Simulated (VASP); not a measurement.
# GaN (P6_3/mmc) in VASP: a series of runs

Aim: see how the results for GaN move with the level of theory and the settings. Levels: PBEsol, LDA. Tasks: relaxation of cell and atoms.

All numbers are computed with VASP 6.6.1; they aren't measurements. Logs are shortened: lines on timing, memory, paths and dates and some standing lists are left out, and cuts for length are marked.

## Step 1: The cell of the first run

It takes space group P6_3/mmc (No. 194, hexagonal). Conventional cell: a = 3.005 Å, b = 3.005 Å, c = 5.095 Å, α = 90.00°, β = 90.00°, γ = 120.00°. Within 2.8 Å of Ga (site symmetry -3m) lie 6 N at 2.15 Å and 2 Ga at 2.55 Å. Within 2.8 Å of N (site symmetry -6m2) lie 6 Ga at 2.15 Å.

## Step 2: Relaxation of cell and atoms, PBEsol

INCAR

```
PREC = Accurate
ENCUT = 600
EDIFF = 1E-6
ISMEAR = -1
SIGMA = 0.02
LREAL = F
LASPH = T
NELM = 100
ALGO = Normal
ISIF = 3
LWAVE = F
LCHARG = F
GGA = PS
IBRION = 2
NSW = 80
EDIFFG = -0.005
```

KPOINTS

```
regular mesh
0
Gamma
  12 12 4
```

POSCAR

```
GaN
1.0
    3.0051167725      0.0000000000      0.0000000000
   -1.5025583863      2.6025074663      0.0000000000
    0.0000000000      0.0000000000      5.0954783185
Ga N
2 2
Direct
    0.0000000000      0.0000000000      0.0000000000
    0.0000000000      0.0000000000      0.5000000000
    0.3333333333      0.6666666667      0.2500000000
    0.6666666667      0.3333333333      0.7500000000
```

Potentials or basis: VASP PAW PBE potentials, release 64 (Ga_d, N).

Run with:

```console
$ cat potpaw_PBE.64/Ga_d/POTCAR potpaw_PBE.64/N/POTCAR > POTCAR
$ mpirun -np 1 vasp_std > vasp.out
```

OUTCAR:

```text
PREC = Accurate
   ENCUT = 600
   EDIFF = 1E-6
   ISMEAR = -1
   LREAL = F
   LASPH = T
   NELM = 100
   ISIF = 3
   GGA = PS
   IBRION = 2
   NSW = 80
   EDIFFG = -0.005

 ion  position               nearest neighbor table
   1  0.000  0.000  0.000-   3 2.15   4 2.15   4 2.15   3 2.15   4 2.15   3 2.15   2 2.55   2 2.55

   2  0.000  0.000  0.500-   3 2.15   4 2.15   4 2.15   3 2.15   4 2.15   3 2.15   1 2.55   1 2.55

   3  0.333  0.667  0.250-   1 2.15   2 2.15   1 2.15   2 2.15   1 2.15   2 2.15
   4  0.667  0.333  0.750-   1 2.15   2 2.15   1 2.15   2 2.15   1 2.15   2 2.15

  LATTYP: Found a hexagonal cell.
 ALAT       =     3.0051167725
 C/A-ratio  =     1.6956007717

  Lattice vectors:

 A1 = (   3.0051167725,   0.0000000000,   0.0000000000)
 A2 = (  -1.5025583863,   2.6025074663,   0.0000000000)
 A3 = (   0.0000000000,   0.0000000000,   5.0954783185)

Analysis of symmetry for initial positions (statically):
=====================================================================
 Subroutine PRICEL returns:
 Original cell was already a primitive cell.

 Routine SETGRP: Setting up the symmetry group for a
 hexagonal supercell.

 Subroutine GETGRP returns: Found 24 space group operations
 (whereof 12 operations were pure point group operations)
 out of a pool of 24 trial point group operations.

The static configuration has the point symmetry D_3d.
 The point group associated with its full space group is D_6h.

Analysis of symmetry for dynamics (positions and initial velocities):
=====================================================================
 Subroutine PRICEL returns:
 Original cell was already a primitive cell.

 Routine SETGRP: Setting up the symmetry group for a
 hexagonal supercell.

 Subroutine GETGRP returns: Found 24 space group operations
 (whereof 12 operations were pure point group operations)
 out of a pool of 24 trial point group operations.

The dynamic configuration has the point symmetry D_3d.
 The point group associated with its full space group is D_6h.

 Subroutine INISYM returns: Found 24 space group operations
 (whereof 12 operations are pure point group operations),
 and found     1 'primitive' translations

----------------------------------------------------------------------------------------

                                     Primitive cell

  volume of cell :      39.8509

  direct lattice vectors                    reciprocal lattice vectors
     3.005116773  0.000000000  0.000000000     0.332765771  0.192122408  0.000000000
    -1.502558386  2.602507466  0.000000000     0.000000000  0.384244815  0.000000000
     0.000000000  0.000000000  5.095478318     0.000000000  0.000000000  0.196252430

  length of vectors
     3.005116773  3.005116773  5.095478318     0.384244815  0.384244815  0.196252430

  position of ions in fractional coordinates (direct lattice)
     0.000000000  0.000000000  0.000000000
     0.000000000  0.000000000  0.500000000
     0.333333333  0.666666667  0.250000000
     0.666666667  0.333333333  0.750000000

  ion indices of the primitive-cell ions
   primitive index   ion index
                 1           1
                 2           2
                 3           3
                 4           4

----------------------------------------------------------------------------------------

 KPOINTS: regular mesh

Automatic generation of k-mesh.
 Grid dimensions read from file:
 generate k-points for:   12   12    4

 Generating k-lattice:

  Cartesian coordinates                     Fractional coordinates (reciprocal lattice)
     0.027730481  0.016010201  0.000000000     0.083333333  0.000000000  0.000000000
     0.000000000  0.032020401  0.000000000     0.000000000  0.083333333  0.000000000
     0.000000000  0.000000000  0.049063107     0.000000000  0.000000000  0.250000000

  Length of vectors
     0.032020401  0.032020401  0.049063107

  Shift w.r.t. Gamma in fractional coordinates (k-lattice)
     0.000000000  0.000000000  0.000000000

 Subroutine IBZKPT returns following result:
 ===========================================

 Found     57 irreducible k-points:

 Following reciprocal coordinates:
            Coordinates               Weight
  0.000000  0.000000  0.000000      1.000000
  0.083333 -0.000000  0.000000      6.000000
  0.166667 -0.000000  0.000000      6.000000
  0.250000 -0.000000  0.000000      6.000000
  0.333333  0.000000  0.000000      6.000000
  0.416667 -0.000000  0.000000      6.000000
[... 16 lines left out ...]
  0.250000 -0.000000  0.250000     12.000000
  0.333333  0.000000  0.250000     12.000000
 [... further k-points ...]
   k-points           NKPTS =     57   k-points in BZ     NKDIM =     57   number of bands    NBANDS=     22
   number of dos      NEDOS =    301   number of ions     NIONS =      4
   total plane-waves  NPLWV =  24192
   dimension x,y,z NGX =    24 NGY =   24 NGZ =   42
   dimension x,y,z NGXF=    48 NGYF=   48 NGZF=   84
   ions per type =               2   2
   NGX,Y,Z   is equivalent  to a cutoff of  13.28, 13.28, 13.70 a.u.
   NGXF,Y,Z  is equivalent  to a cutoff of  26.55, 26.55, 27.41 a.u.
 SYSTEM =  unknown system
   PREC   = accura    normal or accurate (medium, high low for compatibility)
   ISTART =      0    job   : 0-new  1-cont  2-samecut
   ICHARG =      2    charge: 1-file 2-atom 10-const
   ISPIN  =      1    spin polarized calculation?
   LNONCOLLINEAR =      F non collinear calculations
   LSORBIT =      F    spin-orbit coupling
   LASPH  =      T    aspherical Exc in radial PAW
   ENCUT  =  600.0 eV  44.10 Ry    6.64 a.u.   6.00  6.00 10.18*2*pi/ulx,y,z
   NELM   =    100;   NELMIN=  2; NELMDL= -5     # of ELM steps
   EDIFF  = 0.1E-05   stopping-criterion for ELM
   LREAL  =      F    real-space projection
   EDIFFG = -.5E-02   stopping-criterion for IOM
   NSW    =     80    number of steps for IOM
   IBRION =      2    ionic relax: 0-MD 1-quasi-New 2-CG
   NFREE  =      1    steps in history (QN), initial steepest desc. (CG)
   ISIF   =      3    stress and relaxation
   ISYM   =      2    0-nonsym 1-usesym 2-fastsym
   POTIM  = 0.5000    time-step for ionic-motion
   TEBEG  =    0.0;   TEEND  =   0.0 temperature during run
   PSTRESS=    0.0 pullay stress
   NELECT =      36.0000    total number of electrons
   NUPDOWN=      -1.0000    fix difference up-down
   EMIN   =  10.00;   EMAX   =-10.00  energy-range for DOS
   EFERMI =   0.00;   METHOD = LEGACY
   ISMEAR =    -1;   SIGMA  =   0.02  broadening in eV -4-tet -1-fermi 0-gaus
   EFERMI_NEDOS =   21; number of points for ismear=-14 and -15
   IALGO  =     38    algorithm
   IMIX   =      4    mixing-type and parameters
     AMIX     =   0.40;   BMIX     =  1.00
     AMIX_MAG =   1.60;   BMIX_MAG =  1.00
  volume/ion in A,a.u.               =       9.96        67.23
  Fermi-wavevector in a.u.,A,eV,Ry     =   1.582570  2.990623 34.076165  2.504527
  Thomas-Fermi vector in A             =   2.682473
   LORBIT       =      0    0 simple, 1 ext, 2 COOP (PROOUT), +10 PAW based schemes
   GGA     = PS    functional components
   LHFCALC =     F    Hartree Fock is set to
   AEXX    =    0.0000 exact exchange contribution
   IVDW    =     0    specifies the selected vdW correction
   LEPSILON=     F    determine dielectric tensor
   LRPA    =     F    only Hartree local field effects (RPA)
 conjugate gradient relaxation of ions
 non-spin polarized calculation
  energy-cutoff  :      600.00
  volume of cell :       39.85
 maximum number of plane-waves:      1350
   NGX = 13   NGY = 13   NGZ = 21

--------------------------------------- Ionic step        1  -------------------------------------------

 number of electron      36.0000002 magnetization

 Free energy of the ion-electron system (eV)
  ---------------------------------------------------
  ext. energy  EPLUGINS =         0.00000000
  ---------------------------------------------------
  free energy    TOTEN  =       -23.94924759 eV

  energy without entropy =      -23.94924759  energy(sigma->0) =      -23.94924759

------------------------ aborting loop because EDIFF is reached ----------------------------------------

  FORCE on cell =-STRESS in cart. coord.  units (eV):
  Direction    XX          YY          ZZ          XY          YZ          ZX
  --------------------------------------------------------------------------------------
  -------------------------------------------------------------------------------------
  Total       -1.6561067     -1.6561067     -1.8063724      0.0000000     -0.0000000     -0.0000000
  in kB      -66.5825788    -66.5825788    -72.6239025      0.0000000     -0.0000000     -0.0000000
  external PRESSURE =     -68.5963534 kB  Pullay stress =       0.0000000 kB
[... 175 lines left out ...]
  energy  without entropy=      -23.9786686028  energy(sigma->0) =      -23.97866860

--------------------------------------- Ionic step        6  -------------------------------------------

 number of electron      36.0000020 magnetization

 Free energy of the ion-electron system (eV)
  ---------------------------------------------------
  ext. energy  EPLUGINS =         0.00000000
  ---------------------------------------------------
  free energy    TOTEN  =       -23.97870719 eV

  energy without entropy =      -23.97870719  energy(sigma->0) =      -23.97870719

 E-fermi :   8.0469     XC(G=0): -13.1359

 val. band max:        7.6282347025   @ k =   0.1667  -0.0000   0.0000
 cond. band min:       8.8278301936   @ k =   0.3333   0.3333   0.0000
 fundamental gap:      1.1995954911
 Fermi energy:         8.0468787603

 k-point     1 :       0.0000    0.0000    0.0000
  band No.  band energies     occupation
      1      -9.6702      2.00000
      2      -6.9463      2.00000
      3      -6.7317      2.00000
      4      -6.6934      2.00000
      5      -6.6934      2.00000
      6      -6.5230      2.00000
[... 574 lines left out ...]
      6      -6.5510      2.00000
[... 14 lines left out ...]
     21      14.7127      0.00000
     22      16.2401      0.00000

 [... further k-points ...]

------------------------ aborting loop because EDIFF is reached ----------------------------------------

  FORCE on cell =-STRESS in cart. coord.  units (eV):
  Direction    XX          YY          ZZ          XY          YZ          ZX
  --------------------------------------------------------------------------------------
  -------------------------------------------------------------------------------------
  Total        0.0033204      0.0033204      0.0170153     -0.0000000      0.0000000     -0.0000000
  in kB        0.1381810      0.1381810      0.7080956     -0.0000000      0.0000000     -0.0000000
  external PRESSURE =       0.3281525 kB  Pullay stress =       0.0000000 kB
[... 19 lines left out ...]
  FREE ENERGIE OF THE ION-ELECTRON SYSTEM (eV)
  ---------------------------------------------------
  free  energy   TOTEN  =       -23.9787071914 eV

  energy  without entropy=      -23.9787071914  energy(sigma->0) =      -23.97870719

 reached required accuracy - stopping structural energy minimisation
```

Wall time 3.1 min (1 thread of Intel Xeon Platinum 8488C (Sapphire Rapids), shared host); peak memory 0.2 GiB.

What came out:

- Free energy: -23.9787 eV
- Relaxed volume: 9.62 Å³/atom
- Relaxed cell: a = 2.970 Å, b = 2.970 Å, c = 5.041 Å, α = 90.00°, β = 90.00°, γ = 120.00°
- Space group after relaxing (to 0.1 Å): P6_3/mmc (No. 194)
- Energy gained by relaxing: 7.4 meV/atom
- Ionic steps: 6
- Pressure after relaxing: 0.0 GPa
- Band gap on the k mesh: 1.20 eV (least direct gap 1.73 eV)

The path:
```csv
step,energy change (eV),largest force (eV/Å),pressure (GPa),volume (Å³)
1,0.0000,0.0000,-6.86,39.85
2,-0.0065,0.0000,6.71,37.44
3,-0.0292,0.0000,-0.04,38.54
4,-0.0292,0.0000,0.09,38.52
5,-0.0294,0.0000,0.12,38.49
6,-0.0295,0.0000,0.03,38.50
```

Final structure:
```
Ga N
1.0
     2.96952    0.00000    0.00000
    -1.48476    2.57168    0.00000
     0.00000    0.00000    5.04146
Ga N
2 2
Direct
  0.00000 0.00000 0.00000
  0.00000 0.00000 0.50000
  0.33333 0.66667 0.25000
  0.66667 0.33333 0.75000
```

Caveat: the PAW data sets were made with another functional, which shifts forces and pressure a little.

## Step 3: Relaxation of cell and atoms, LDA

INCAR

```
PREC     = Accurate       # precision mode
ENCUT    = 600            # plane-wave cutoff, eV
EDIFF    = 1E-7           # SCF threshold, eV
ISMEAR   = -1             # smearing method
SIGMA    = 0.02           # smearing width, eV
LREAL    = F              # projectors in reciprocal space
LASPH    = T              # aspherical terms in the spheres
NELM     = 60             # most SCF steps
ALGO     = Normal         # electronic algorithm
ISIF     = 3              # what is computed and relaxed
LWAVE    = F              # write WAVECAR
LCHARG   = F              # write CHGCAR
GGA      = CA             # functional
IBRION   = 2              # ionic algorithm
NSW      = 80             # ionic steps
EDIFFG   = -0.005         # ionic threshold
```

KPOINTS

```
Automatic mesh
0
Gamma
  12 12 4
```

POSCAR is that of step 2.

Potentials or basis: VASP PAW LDA potentials, release 64 (Ga_d, N).

Run with:

```console
$ cat potpaw_LDA.64/Ga_d/POTCAR potpaw_LDA.64/N/POTCAR > POTCAR
$ mpirun -np 1 vasp_std > vasp.out
```

Wall time 4.1 min (1 thread of Intel Xeon Platinum 8488C (Sapphire Rapids), shared host); peak memory 0.19 GiB.

The run converged. Its results:

- Free energy: -25.6024 eV
- Relaxed volume: 9.40 Å³/atom
- Relaxed cell: a = 2.947 Å, b = 2.947 Å, c = 5.000 Å, α = 90.00°, β = 90.00°, γ = 120.00°
- Space group after relaxing (to 0.1 Å): P6_3/mmc (No. 194)
- Energy gained by relaxing: 22.3 meV/atom
- Ionic steps: 8
- Pressure after relaxing: 0.0 GPa
- Band gap on the k mesh: 1.21 eV (least direct gap 2.06 eV)

The path:
```csv
step,energy change (eV),largest force (eV/Å),pressure (GPa),volume (Å³)
1,0.0000,0.0000,-12.03,39.85
2,-0.0055,0.0000,14.17,35.69
3,-0.0884,0.0000,-0.16,37.65
4,-0.0884,0.0000,0.10,37.61
5,-0.0889,0.0000,0.19,37.56
6,-0.0890,0.0000,0.16,37.58
7,-0.0890,0.0000,-0.13,37.62
8,-0.0890,0.0000,0.00,37.60
```

Final structure:
```
CELL_PARAMETERS angstrom
2.94678 0.00000 0.00000
-1.47339 2.55199 0.00000
0.00000 0.00000 5.00025
ATOMIC_POSITIONS crystal
Ga 0.00000 0.00000 0.00000
Ga 0.00000 0.00000 0.50000
N 0.33333 0.66667 0.25000
N 0.66667 0.33333 0.75000
```

Levels at points of the mesh, in eV from the valence-band top:
| k point | band 14 | band 15 | band 16 | band 17 | band 18 | band 19 | band 20 | band 21 | band 22 |
| --- | --- | --- | --- | --- | --- | --- | --- | --- | --- |
| (0.00, 0.00, 0.00) | -0.98 | -0.60 | -0.60 | -0.11 | -0.11 | 1.95 | 4.69 | 9.33 | 10.38 |
| (0.50, 0.00, 0.00) | -6.34 | -5.21 | -2.99 | -2.93 | -0.25 | 3.64 | 5.04 | 5.20 | 8.84 |
| (0.00, 0.00, 0.50) | -5.25 | -0.32 | -0.32 | -0.32 | -0.32 | 4.54 | 4.54 | 9.26 | 9.26 |
| (0.50, 0.00, 0.50) | -8.03 | -2.25 | -2.25 | -1.80 | -1.80 | 2.99 | 2.99 | 7.98 | 7.98 |

A k mesh can miss the band edges.
